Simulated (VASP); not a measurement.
# AlCo (P4mm) in VASP: notebook

The runs below take AlCo through single point, with PBE.

All numbers are computed with VASP 6.6.1; they aren't measurements. Logs are shortened: lines on timing, memory, paths and dates and some standing lists are left out, and cuts for length are marked.

## (1) The cell of the first run

Symmetry: P4mm, No. 99, tetragonal system. Conventional cell: a = 2.852 Å, b = 2.852 Å, c = 8.256 Å, α = 90.00°, β = 90.00°, γ = 90.00°. Within 3.3 Å of Al (site symmetry 4mm) lie 8 Co at 2.47 Å and 6 Al at 2.55 to 2.85 Å. Al (site symmetry 4mm) has 8 Co at 2.47 Å and 6 Al at 2.85 Å within 3.3 Å. Al (site symmetry 4mm) has 8 Co at 2.31 to 2.47 Å and 6 Al at 2.55 to 2.85 Å within 3.1 Å. Within 3.1 Å of Co (site symmetry 4mm) lie 8 Al at 2.31 to 2.47 Å and 6 Co at 2.55 to 2.85 Å. Co (site symmetry 4mm) has 8 Al at 2.47 Å and 6 Co at 2.85 Å within 3.3 Å. Co (site symmetry 4mm) has 8 Al at 2.47 Å and 6 Co at 2.55 to 2.85 Å within 3.3 Å.

## (2) Single point, PBE (the distance across one plane changed)

The input, INCAR:

```
SYSTEM = AlCo
ALGO = Fast
EDIFF = 1E-6
ENCUT = 520
GGA = PE
ISIF = 2
ISMEAR = 0
LASPH = .True.
LCHARG = .False.
LREAL = .False.
LWAVE = .False.
NBANDS = 27
NELM = 80
PREC = Accurate
SIGMA = 0.15
```

The input, KPOINTS:

```
k-points
0
Gamma
  21 21 7
  0 0 0
```

The input, POSCAR:

```
AlCo
1.0
    0.0000000000     -2.8519024102      0.0000000000
    0.0000000000      0.0000000000     -2.8519024102
    8.2557072306      0.0000000000      0.0000000000
Al Co
3 3
Direct
    1.0000000000      1.0000000000      0.2590673522
    1.0000000000      1.0000000000      0.6045135181
    1.0000000000      1.0000000000      0.9499596841
    0.5000000000      0.5000000000      0.0863442692
    0.5000000000      0.5000000000      0.4317904352
    0.5000000000      0.5000000000      0.7772366011
```

Potentials or basis: VASP PAW PBE potentials, release 64 (Al, Co).

Run with:

```sh
cat potpaw_PBE.64/Al/POTCAR potpaw_PBE.64/Co/POTCAR > POTCAR
mpirun -np 1 vasp_std > vasp.out
```

OUTCAR:

```text
SYSTEM = AlCo
   EDIFF = 1E-6
   ENCUT = 520
   GGA = PE
   ISIF = 2
   ISMEAR = 0
   LASPH = .True.
   LREAL = .False.
   NELM = 80
   PREC = Accurate

 ion  position               nearest neighbor table
   1  0.000  0.000  0.259-   4 2.47   5 2.47   4 2.47   5 2.47   4 2.47   5 2.47   4 2.47   5 2.47
                             3 2.55   2 2.85
   2  0.000  0.000  0.605-   5 2.47   5 2.47   5 2.47   5 2.47   6 2.47   6 2.47   6 2.47   6 2.47
                             1 2.85   3 2.85
   3  0.000  0.000  0.950-   4 2.31   4 2.31   4 2.31   4 2.31   6 2.47   6 2.47   6 2.47   6 2.47
                             1 2.55   2 2.85
   4  0.500  0.500  0.086-   3 2.31   3 2.31   3 2.31   3 2.31   1 2.47   1 2.47   1 2.47   1 2.47
                             6 2.55   5 2.85
   5  0.500  0.500  0.432-   2 2.47   2 2.47   2 2.47   2 2.47   1 2.47   1 2.47   1 2.47   1 2.47
                             6 2.85   4 2.85
   6  0.500  0.500  0.777-   2 2.47   3 2.47   2 2.47   3 2.47   2 2.47   3 2.47   2 2.47   3 2.47
                             4 2.55   5 2.85

  LATTYP: Found a simple tetragonal cell.
 ALAT       =     2.8519024102
 C/A-ratio  =     2.8948070597

  Lattice vectors:

 A1 = (   0.0000000000,  -2.8519024102,   0.0000000000)
 A2 = (   0.0000000000,   0.0000000000,  -2.8519024102)
 A3 = (   8.2557072306,   0.0000000000,   0.0000000000)

Analysis of symmetry for initial positions (statically):
=====================================================================
 Subroutine PRICEL returns:
 Original cell was already a primitive cell.

 Routine SETGRP: Setting up the symmetry group for a
 simple tetragonal supercell.

 Subroutine GETGRP returns: Found  8 space group operations
 (whereof  8 operations were pure point group operations)
 out of a pool of 16 trial point group operations.

The static configuration has the point symmetry C_4v.

Analysis of symmetry for dynamics (positions and initial velocities):
=====================================================================
 Subroutine PRICEL returns:
 Original cell was already a primitive cell.

 Routine SETGRP: Setting up the symmetry group for a
 simple tetragonal supercell.

 Subroutine GETGRP returns: Found  8 space group operations
 (whereof  8 operations were pure point group operations)
 out of a pool of 16 trial point group operations.

The dynamic configuration has the point symmetry C_4v.

 Subroutine INISYM returns: Found  8 space group operations
 (whereof  8 operations are pure point group operations),
 and found     1 'primitive' translations

----------------------------------------------------------------------------------------

                                     Primitive cell

  volume of cell :      67.1465

  direct lattice vectors                    reciprocal lattice vectors
     0.000000000 -2.851902410  0.000000000     0.000000000 -0.350643134  0.000000000
     0.000000000  0.000000000 -2.851902410     0.000000000  0.000000000 -0.350643134
     8.255707231  0.000000000  0.000000000     0.121128326  0.000000000  0.000000000

  length of vectors
     2.851902410  2.851902410  8.255707231     0.350643134  0.350643134  0.121128326

  position of ions in fractional coordinates (direct lattice)
     0.000000000  0.000000000  0.259067352
     0.000000000  0.000000000  0.604513518
     0.000000000  0.000000000  0.949959684
     0.500000000  0.500000000  0.086344269
     0.500000000  0.500000000  0.431790435
     0.500000000  0.500000000  0.777236601

  ion indices of the primitive-cell ions
   primitive index   ion index
                 1           1
                 2           2
                 3           3
                 4           4
                 5           5
                 6           6

----------------------------------------------------------------------------------------

 KPOINTS: k-points

Automatic generation of k-mesh.
 Grid dimensions read from file:
 generate k-points for:   21   21    7

 Generating k-lattice:

  Cartesian coordinates                     Fractional coordinates (reciprocal lattice)
     0.000000000 -0.016697292  0.000000000     0.047619048  0.000000000  0.000000000
     0.000000000  0.000000000 -0.016697292     0.000000000  0.047619048  0.000000000
     0.017304047  0.000000000  0.000000000     0.000000000  0.000000000  0.142857143

  Length of vectors
     0.016697292  0.016697292  0.017304047

  Shift w.r.t. Gamma in fractional coordinates (k-lattice)
     0.000000000  0.000000000  0.000000000

 Subroutine IBZKPT returns following result:
 ===========================================

 Found    264 irreducible k-points:

 Following reciprocal coordinates:
            Coordinates               Weight
  0.000000  0.000000  0.000000      1.000000
  0.047619  0.000000  0.000000      4.000000
  0.095238  0.000000  0.000000      4.000000
  0.142857  0.000000  0.000000      4.000000
  0.190476  0.000000  0.000000      4.000000
  0.238095  0.000000  0.000000      4.000000
[... 16 lines left out ...]
  0.142857  0.095238  0.000000      8.000000
  0.190476  0.095238  0.000000      8.000000
 [... further k-points ...]
   k-points           NKPTS =    264   k-points in BZ     NKDIM =    264   number of bands    NBANDS=     27
   number of dos      NEDOS =    301   number of ions     NIONS =      6
   total plane-waves  NPLWV =  36864
   dimension x,y,z NGX =    24 NGY =   24 NGZ =   64
   dimension x,y,z NGXF=    48 NGYF=   48 NGZF=  128
   ions per type =               3   3
   NGX,Y,Z   is equivalent  to a cutoff of  13.99, 13.99, 12.89 a.u.
   NGXF,Y,Z  is equivalent  to a cutoff of  27.98, 27.98, 25.78 a.u.
 SYSTEM =  AlCo
   PREC   = accura    normal or accurate (medium, high low for compatibility)
   ISTART =      0    job   : 0-new  1-cont  2-samecut
   ICHARG =      2    charge: 1-file 2-atom 10-const
   ISPIN  =      1    spin polarized calculation?
   LNONCOLLINEAR =      F non collinear calculations
   LSORBIT =      F    spin-orbit coupling
   LASPH  =      T    aspherical Exc in radial PAW
   ENCUT  =  520.0 eV  38.22 Ry    6.18 a.u.   5.30  5.30 15.35*2*pi/ulx,y,z
   NELM   =     80;   NELMIN=  2; NELMDL= -5     # of ELM steps
   EDIFF  = 0.1E-05   stopping-criterion for ELM
   LREAL  =      F    real-space projection
   EDIFFG = 0.1E-04   stopping-criterion for IOM
   NSW    =      0    number of steps for IOM
   IBRION =     -1    ionic relax: 0-MD 1-quasi-New 2-CG
   NFREE  =      0    steps in history (QN), initial steepest desc. (CG)
   ISIF   =      2    stress and relaxation
   ISYM   =      2    0-nonsym 1-usesym 2-fastsym
   POTIM  = 0.5000    time-step for ionic-motion
   TEBEG  =    0.0;   TEEND  =   0.0 temperature during run
   PSTRESS=    0.0 pullay stress
   NELECT =      36.0000    total number of electrons
   NUPDOWN=      -1.0000    fix difference up-down
   EMIN   =  10.00;   EMAX   =-10.00  energy-range for DOS
   EFERMI =   0.00;   METHOD = LEGACY
   ISMEAR =     0;   SIGMA  =   0.15  broadening in eV -4-tet -1-fermi 0-gaus
   EFERMI_NEDOS =   21; number of points for ismear=-14 and -15
   IALGO  =     68    algorithm
   IMIX   =      4    mixing-type and parameters
     AMIX     =   0.40;   BMIX     =  1.00
     AMIX_MAG =   1.60;   BMIX_MAG =  1.00
  volume/ion in A,a.u.               =      11.19        75.52
  Fermi-wavevector in a.u.,A,eV,Ry     =   1.329947  2.513236 24.065442  1.768760
  Thomas-Fermi vector in A             =   2.459071
   LORBIT       =      0    0 simple, 1 ext, 2 COOP (PROOUT), +10 PAW based schemes
   GGA     = PE    functional components
   LHFCALC =     F    Hartree Fock is set to
   AEXX    =    0.0000 exact exchange contribution
   IVDW    =     0    specifies the selected vdW correction
   LEPSILON=     F    determine dielectric tensor
   LRPA    =     F    only Hartree local field effects (RPA)
 non-spin polarized calculation
 RMM-DIIS sequential band-by-band and
 Gauss-broadening in eV      SIGMA  =   0.15
  energy-cutoff  :      520.00
  volume of cell :       67.15
 maximum number of plane-waves:      1839
 NGX is ok and might be reduce to    24
   NGX = 11   NGY = 11   NGZ = 31

 number of electron      35.9999993 magnetization

 Free energy of the ion-electron system (eV)
  ---------------------------------------------------
  ext. energy  EPLUGINS =         0.00000000
  ---------------------------------------------------
  free energy    TOTEN  =       -35.55621718 eV

  energy without entropy =      -35.52646083  energy(sigma->0) =      -35.54133901

 E-fermi :  10.9777     XC(G=0): -12.4237

 val. band max:       10.9714963385   @ k =   0.4762   0.1429   0.0000
 cond. band min:      10.9792869691   @ k =   0.4286   0.3810   0.1429
 fundamental gap:      0.0077906306
 Fermi energy:        10.9776960127

 k-point     1 :       0.0000    0.0000    0.0000
  band No.  band energies     occupation
      1      -0.3281      2.00000
      2       1.7729      2.00000
      3       2.0840      2.00000
      4       6.7733      2.00000
      5       7.0620      2.00000
      6       7.7348      2.00000
[... 19 lines left out ...]
     26      19.4697      0.00000
     27      19.6693      0.00000

 k-point     2 :       0.0476    0.0000    0.0000
  band No.  band energies     occupation
      1      -0.2850      2.00000
      2       1.8127      2.00000
      3       2.1227      2.00000
      4       6.7966      2.00000
      5       7.0803      2.00000
      6       7.7337      2.00000
[... 19 lines left out ...]
     26      19.2547      0.00000
     27      19.7274      0.00000

 k-point     3 :       0.0952    0.0000    0.0000
  band No.  band energies     occupation
      1      -0.1561      2.00000
      2       1.9316      2.00000
      3       2.2384      2.00000
      4       6.8647      2.00000
      5       7.1333      2.00000
      6       7.7233      2.00000
[... 594 lines left out ...]
      1       0.2271      2.00000
      2       2.2830      2.00000
      3       2.5799      2.00000
      4       7.0575      2.00000
      5       7.2902      2.00000
      6       7.7125      2.00000
[... 19 lines left out ...]
     26      18.4481      0.00000
     27      19.0422      0.00000

 k-point    24 :       0.1905    0.0952    0.0000
  band No.  band energies     occupation
      1       0.5217      2.00000
      2       2.5508      2.00000
      3       2.8394      2.00000
      4       7.1871      2.00000
      5       7.3917      2.00000
      6       7.6327      2.00000
[... 19 lines left out ...]
     26      18.6717      0.00000
     27      19.3719      0.00000

 [... further k-points ...]

------------------------ aborting loop because EDIFF is reached ----------------------------------------

  FORCE on cell =-STRESS in cart. coord.  units (eV):
  Direction    XX          YY          ZZ          XY          YZ          ZX
  --------------------------------------------------------------------------------------
  -------------------------------------------------------------------------------------
  Total        6.0466601      2.6328744      2.6328744      0.0000000      0.0000000      0.0000000
  in kB      144.2788038     62.8227763     62.8227763      0.0000000      0.0000000      0.0000000
  external PRESSURE =      89.9747854 kB  Pullay stress =       0.0000000 kB

 VOLUME and BASIS-vectors are now :
 -----------------------------------------------------------------------------
  energy-cutoff  :      520.00
  volume of cell :       67.15
      direct lattice vectors                 reciprocal lattice vectors
     0.000000000 -2.851902410  0.000000000     0.000000000 -0.350643134  0.000000000
     0.000000000  0.000000000 -2.851902410     0.000000000  0.000000000 -0.350643134
     8.255707231  0.000000000  0.000000000     0.121128326  0.000000000  0.000000000

 POSITION                                       TOTAL-FORCE (eV/Angst)
 -----------------------------------------------------------------------------------
      2.13878      0.00000      0.00000         0.975305      0.000000      0.000000
      4.99069      0.00000      0.00000         0.024345     -0.000000      0.000000
      7.84259      0.00000      0.00000        -2.412231     -0.000000      0.000000
      0.71283     -1.42595     -1.42595         2.214762     -0.000000     -0.000000
      3.56474     -1.42595     -1.42595        -0.028272     -0.000000     -0.000000
      6.41664     -1.42595     -1.42595        -0.773909     -0.000000     -0.000000
 -----------------------------------------------------------------------------------
    total drift:                                0.000100     -0.000000      0.000000

  FREE ENERGIE OF THE ION-ELECTRON SYSTEM (eV)
  ---------------------------------------------------
  free  energy   TOTEN  =       -35.5562171846 eV

  energy  without entropy=      -35.5264608290  energy(sigma->0) =      -35.54133901
```

Run time: 7.4 min. Hardware: 1 thread of AMD EPYC 7R13 (Zen 3), shared host; peak memory 0.46 GiB.

What came out:

```yaml
Free_energy: -35.5562 eV
Pressure: 9.0 GPa
Largest_force: 2.412 eV/Å
Band_gap_on_the_k_mesh: zero (bands 18 and 19 overlap by 0.87 eV)
```

Forces in eV/Å, atoms in the order of the input:
```
Al   0.975  0.000  0.000
Al   0.024  0.000  0.000
Al  -2.412  0.000  0.000
Co   2.215  0.000  0.000
Co  -0.028  0.000  0.000
Co  -0.774  0.000  0.000
```

Caveat: the cell differs from its parent crystal (the distance across one plane changed); the stress differs along the axes, from 6 to 14 GPa; the run has no spin polarisation; forces of over 1 eV/Å act on the atoms, so gaps and moduli don't describe the material at rest. Spin polarisation is off, so any magnetic state and its effect on volume and gap are missing.

## (3) Single point, PBE (the distance across one plane changed)

The input, INCAR:

```
SYSTEM = AlCo
PREC     = Accurate       ! precision mode
ENCUT    = 520            ! plane-wave cutoff, eV
EDIFF    = 1E-7           ! SCF threshold, eV
ISMEAR   = 0              ! smearing method
SIGMA    = 0.15           ! smearing width, eV
LREAL    = .FALSE.        ! projectors in reciprocal space
LASPH    = .TRUE.         ! aspherical terms in the spheres
NELM     = 60             ! most SCF steps
ALGO     = Fast           ! electronic algorithm
ISIF     = 2              ! what is computed and relaxed
LWAVE    = .FALSE.        ! write WAVECAR
LCHARG   = .TRUE.         ! write CHGCAR
GGA      = PE             ! functional
LELF     = .TRUE.         ! ELF
LVHAR    = .TRUE.       
NBANDS   = 27             ! bands
```

The input, KPOINTS:

```
Automatic mesh
0
G
  21 21 7
  0 0 0
```

The input, POSCAR:

```
AlCo
1.0
    0.0000000000     -2.8519024102      0.0000000000
    0.0000000000      0.0000000000     -2.8519024102
    8.8057072306      0.0000000000      0.0000000000
Al Co
3 3
Direct
    1.0000000000      1.0000000000      0.2428861370
    1.0000000000      1.0000000000      0.5667559109
    1.0000000000      1.0000000000      0.8906256849
    0.5000000000      0.5000000000      0.0809512500
    0.5000000000      0.5000000000      0.4048210239
    0.5000000000      0.5000000000      0.7286907979
```

Potentials or basis: VASP PAW PBE potentials, release 64 (Al, Co).

Run with:

```sh
cat potpaw_PBE.64/Al/POTCAR potpaw_PBE.64/Co/POTCAR > POTCAR
mpirun -np 1 vasp_std > vasp.out
```

It took 9.4 min on 1 thread of AMD EPYC 7R13 (Zen 3), shared host; peak memory 0.48 GiB.

The run converged. Its results:

```yaml
Free_energy: -35.7983 eV
Pressure: -3.8 GPa
Largest_force: 1.105 eV/Å
Band_gap_on_the_k_mesh: zero (bands 18 and 19 overlap by 0.99 eV)
```

Forces on the atoms (eV/Å):
```
Al  -0.412  0.000  0.000
Al  -0.043  0.000  0.000
Al   1.105  0.000  0.000
Co  -0.932  0.000  0.000
Co   0.033  0.000  0.000
Co   0.248  0.000  0.000
```

Stress tensor (GPa, compression positive):
```
-5.74  0.00  0.00
 0.00 -2.89  0.00
 0.00  0.00 -2.89
```

Levels at points of the mesh, in eV from the Fermi level:
```tsv
k point	band 16	band 17	band 18	band 19	band 20	band 21
(0.00, 0.00, 0.00)	-0.76	-0.73	-0.45	0.18	0.66	5.28
```

Caveat: the cell differs from its parent crystal (the distance across one plane changed); the cell stands under tension; the run has no spin polarisation; forces of over 1 eV/Å act on the atoms, so gaps and moduli don't describe the material at rest. Spin polarisation is off, so any magnetic state and its effect on volume and gap are missing.
